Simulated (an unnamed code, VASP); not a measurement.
# Two plane-wave programs on Ge6N

```
Ge N
1.0
     0.00000    4.21181    4.21181
     4.21181    0.00000    4.21181
     4.21181    4.21181    0.00000
Ge N
6 1
Direct
  0.61532 0.61532 0.61532
  0.61532 0.61532 0.15405
  0.61532 0.15405 0.61532
  0.15405 0.61532 0.61532
  0.00000 0.00000 0.00000
  0.75000 0.75000 0.75000
  0.25000 0.25000 0.25000
```

Alike in both runs: task relaxation of cell and atoms; functional PBE; k mesh 4 × 4 × 4; occupations gaussian, width 0.1 eV; no spin polarisation.

|  | VASP | unnamed code |
| --- | --- | --- |
| version | VASP 6.6.1 | unnamed code |
| potentials or method | VASP PAW PBE potentials, release 64 (Ge_d, N), cutoff 600 eV | scalar-relativistic, plane waves, PAW |
| valence electrons in the cell | 89 | 89 |

|  | VASP | unnamed code | unnamed code less VASP |
| --- | --- | --- | --- |
| gap on the k mesh at the Fermi level, each at its own relaxed structure (eV) | none | none | - |
| relaxed volume (Å³/atom) | 26.00 | 25.85 | -0.150 |
| relaxed length of the cell vector where the two differ most in proportion (Å) | 6.361 | 6.349 | -0.0122 |

A gap of «none» marks a metal or a gap that the smearing closes.

Noted on VASP's run: the volume moved by over 15 %.

Time and hardware:

- unnamed code: 43 s of wall time on 1 thread of an Intel Xeon Platinum 8259CL (Skylake/Cascade Lake), started by `dft run input.yaml --threads 1 --pin off --max-ram 2048MiB --backend cpu --events-out ev --progress --plain --runs-dir out`.

Each run was timed once on a shared host, so it is rough. The unnamed code's time covers its whole relaxation, of 6 steps. The unnamed code was a development build.
